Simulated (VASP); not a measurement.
# TiB2: single point with PBEsol

TiB2:

```
Ti B
1.0
     3.01740    0.00000    0.00000
    -1.50870    2.61315    0.00000
     0.00000    0.00000    3.18439
Ti B
1 2
Direct
  0.00000 0.00000 0.00000
  0.33333 0.66667 0.50000
  0.66667 0.33333 0.50000
```

```yaml
Program: VASP 6.6.1
Task: single point
Functional: PBEsol
Potentials_or_basis: VASP PAW PBE potentials, release 64 (Ti_sv, B)
Cutoff: 500 eV
k_mesh: 15 × 15 × 14
Occupations: gaussian, width 0.1 eV
Spin: no spin polarisation
```

```json
{"Pressure": "0.4 GPa", "Band gap on the k mesh": "zero (bands 9 and 10 overlap by 0.63 eV)"}
```

Stress tensor (GPa, compression positive):
```
0.48 0.00 0.00
0.00 0.48 0.00
0.00 0.00 0.35
```

Levels at points of the mesh, in eV from the Fermi level:
```csv
k point,band 6,band 7,band 8,band 9,band 10,band 11,band 12,band 13
"(0.00, 0.00, 0.00)",-2.72,-2.72,-2.22,-2.19,1.94,1.94,3.83,3.83
"(0.00, 0.00, 0.50)",-7.71,-0.58,-0.58,-0.27,-0.27,0.42,0.42,1.79
```

Run time: 39 s on 1 thread of Intel(R) Xeon(R) Processor (Emerald Rapids), on a shared host, peak memory 0.2 GiB.

Caveat: the PAW data sets were made with another functional, which shifts forces and pressure a little.
